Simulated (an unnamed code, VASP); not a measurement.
**SrVO3 in VASP and in the unnamed code**

INCAR

```
SYSTEM = SrVO3
PREC = Accurate
ENCUT = 520
EDIFF = 1E-7
ISMEAR = -1
SIGMA = 0.0153
LREAL = .FALSE.
LASPH = .TRUE.
NELM = 150
ALGO = Normal
ISIF = 2
LWAVE = .FALSE.
LCHARG = .FALSE.
ISPIN = 2
MAGMOM = 0.9 0 0 0 0
LORBIT = 11
LMAXMIX = 4
LDAU = .TRUE.
LDAUTYPE = 2
LDAUL = 2 -1 -1
LDAUU = 4.35 0 0
LDAUJ = 0 0 0
LDAUPRINT = 1
GGA = RE
NBANDS = 32
```

Contents of KPOINTS:

```
regular mesh
0
G
  5 5 5
  0 0 0
```

The input POSCAR:

```
SrVO3
1.0
    3.9154115200      0.0000000000      0.0000000000
    0.0000000000      3.9154115200      0.0000000000
    0.0000000000      0.0000000000      3.9154115200
V O Sr
1 3 1
Direct
    0.0000000000      0.0000000000      0.0000000000
    0.5000000000      0.0000000000      0.0000000000
    0.0000000000      0.5000000000      0.0000000000
    0.0000000000      0.0000000000      0.5000000000
    0.5000000000      0.5000000000      0.5000000000
```

Input for the unnamed code:

```yaml
crystal:
  lattice:
    - [3.91541152, 0.0, 0.0]
    - [0.0, 3.91541152, 0.0]
    - [0.0, 0.0, 3.91541152]
  atoms:
    - { symbol: V, position: [0.0, 0.0, 0.0], spin: 0.9 }
    - { symbol: O, position: [0.5, 0.0, 0.0] }
    - { symbol: O, position: [0.0, 0.5, 0.0] }
    - { symbol: O, position: [0.0, 0.0, 0.5] }
    - { symbol: Sr, position: [0.5, 0.5, 0.5] }
kpoints:
  mp_grid: { grid: [5, 5, 5], shift: [0, 0, 0] }
magnetization:
  spin_polarized: true
scf:
  occupations: { method: fermi_dirac, width: 0.0153 }
hamiltonian:
  pseudopotentials: { kind: paw }
  xc: revpbe
  hubbard:
    sites: [{ species: V, l: d, u_eff: 4.35 }]
    projectors: all-electron-ortho-atomic
basis:
  ecutwfc: 420
output:
  forces: true
  stress: true
  eigenvalues: true
```

Alike in both runs: task single point; functional revPBE; k mesh 5 × 5 × 5; occupations fermi-dirac, width 0.0153 eV; collinear spin; Hubbard terms V d U = 4.35 eV.

|  | VASP | unnamed code |
| --- | --- | --- |
| version | VASP 6.6.1 | unnamed code |
| potentials or method | VASP PAW PBE potentials, release 64 (V_sv, O, Sr_sv) | PAW plane waves |
| plane-wave cutoff (eV) | 520 | 420 |
| valence electrons in the cell | 41 | 41 |

```csv
,VASP,unnamed code,unnamed code less VASP
gap on the k mesh at the Fermi level (eV),none,none,-
pressure (GPa),2.3,1.3,-1.01
net moment per atom (μB),0.20,0.20,0.000
size of the moment on the site where the two differ most (μB),1.22,0.86,-0.352
```

VASP's potentials were made for PBE, not for revPBE. Site moments also hang on the region over which each program counts them. The programs project onto different local orbitals, so the same U acts differently, and such runs can settle in different states. A gap of «none» marks a metal or a gap that the smearing closes. The unnamed code's warnings: reached outside group.
